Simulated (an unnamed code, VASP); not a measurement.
Two plane-wave programs on InSe

File POSCAR:

```
InSe
1.0
    2.0000000000      1.1547005384      8.4400000000
   -2.0000000000      1.1547005384      8.4400000000
    0.0000000000     -2.3094010768      8.4400000000
In Se
2 2
Direct
    0.0000000000      0.0000000000      0.0000000000
    0.1114000000      0.1114000000      0.1114000000
    0.6165000000      0.6165000000      0.6165000000
    0.8281000000      0.8281000000      0.8281000000
```

The input INCAR.step1:

```
SYSTEM = InSe
PREC     = Accurate       ! precision mode
ENCUT    = 520            ! plane-wave cutoff, eV
ISMEAR   = 0              ! smearing method
SIGMA    = 0.1            ! smearing width, eV
LREAL    = .False.        ! projectors in reciprocal space
LASPH    = .True.         ! aspherical terms in the spheres
NELM     = 60             ! most SCF steps
NBANDS   = 27             ! bands
GGA      = PE             ! functional
ALGO     = Normal         ! electronic algorithm
EDIFF    = 1E-4           ! SCF threshold, eV
LWAVE    = .True.         ! write WAVECAR
LCHARG   = .False.        ! write CHGCAR
```

File INCAR.step2:

```
SYSTEM = InSe
PREC     = Accurate       ! precision mode
ENCUT    = 520            ! plane-wave cutoff, eV
EDIFF    = 1E-6           ! SCF threshold, eV
ISMEAR   = 0              ! smearing method
SIGMA    = 0.1            ! smearing width, eV
LREAL    = .False.        ! projectors in reciprocal space
LASPH    = .True.         ! aspherical terms in the spheres
NELM     = 60             ! most SCF steps
ALGO     = Normal         ! electronic algorithm
ISIF     = 2              ! what is computed and relaxed
LWAVE    = .False.        ! write WAVECAR
LCHARG   = .True.         ! write CHGCAR
METAGGA  = R2SCAN         ! meta-GGA
LMIXTAU  = .True.       
LELF     = .True.         ! ELF
LVHAR    = .True.       
NBANDS   = 27             ! bands
ISTART   = 1
```

Contents of KPOINTS:

```
regular mesh
0
Gamma
  6 6 6
  0 0 0
```

Input for the unnamed code:

```yaml
crystal:
  lattice:
    - [2.0, 1.1547005384, 8.44]
    - [-2.0, 1.1547005384, 8.44]
    - [0.0, -2.3094010768, 8.44]
  atoms:
    - { symbol: In, position: [0.0, 0.0, 0.0] }
    - { symbol: In, position: [0.1114, 0.1114, 0.1114] }
    - { symbol: Se, position: [0.6165, 0.6165, 0.6165] }
    - { symbol: Se, position: [0.8281, 0.8281, 0.8281] }
basis:
  ecutwfc: 500
kpoints:
  mp_grid: { grid: [6, 6, 6] }
hamiltonian:
  xc: r2scan
scf:
  occupations: { method: gaussian, width: 0.1 }
output:
  forces: true
  stress: true
  eigenvalues: true
```

Alike in both runs: task single point; functional r2SCAN; k mesh 6 × 6 × 6; occupations gaussian, width 0.1 eV; no spin polarisation.

```csv
,VASP,unnamed code
version,VASP 6.6.1,unnamed code
potentials or method,"VASP PAW PBE potentials, release 64 (In_d, Se)","scalar-relativistic, plane waves, PAW"
plane-wave cutoff (eV),520,500
valence electrons in the cell,38,58
```

The unnamed code gave:

```
gap on the k mesh at the Fermi level (eV)                     : 0.87
least direct gap on the mesh (eV)                             : 0.87
pressure (GPa)                                                : 1.1
traceless stress, the component that is largest in VASP (GPa) : -0.77
rms of the force components (eV/Å)                            : 0.094
```

Task: Which values does VASP return?

Result: gap on the k mesh at the Fermi level (eV): 0.86; least direct gap on the mesh (eV): 0.86; pressure (GPa): 1.1; traceless stress, the component that is largest in VASP (GPa): -0.76; rms of the force components (eV/Å): 0.100.

VASP's potentials were made for PBE, not for r2SCAN. Atom by atom the forces differ by 0.008 eV/Å (rms over components). VASP's potentials hold 38 valence electrons a cell and the unnamed code's 58, so a difference there can come from the potentials and not from the codes.

Run times:

|  | unnamed code | VASP |
| --- | --- | --- |
| wall time | 7.4 s | not given |
| run on | 4 threads | 1 core |
| processor | Intel Xeon Platinum 8375C (Ice Lake) | Intel Xeon Platinum 8259CL (Skylake/Cascade Lake) |
| launch command | `dft run input.yaml --threads 4 --pin off --max-ram 10240MiB --backend cpu --events-out ev --progress --plain --runs-dir out` | `mpirun -np 1 vasp_std > vasp.out` |

Each run was timed once on a shared host, so it is rough. A run may also have computed things that aren't shown. The unnamed code was a development build. These times show the scale of the cost.
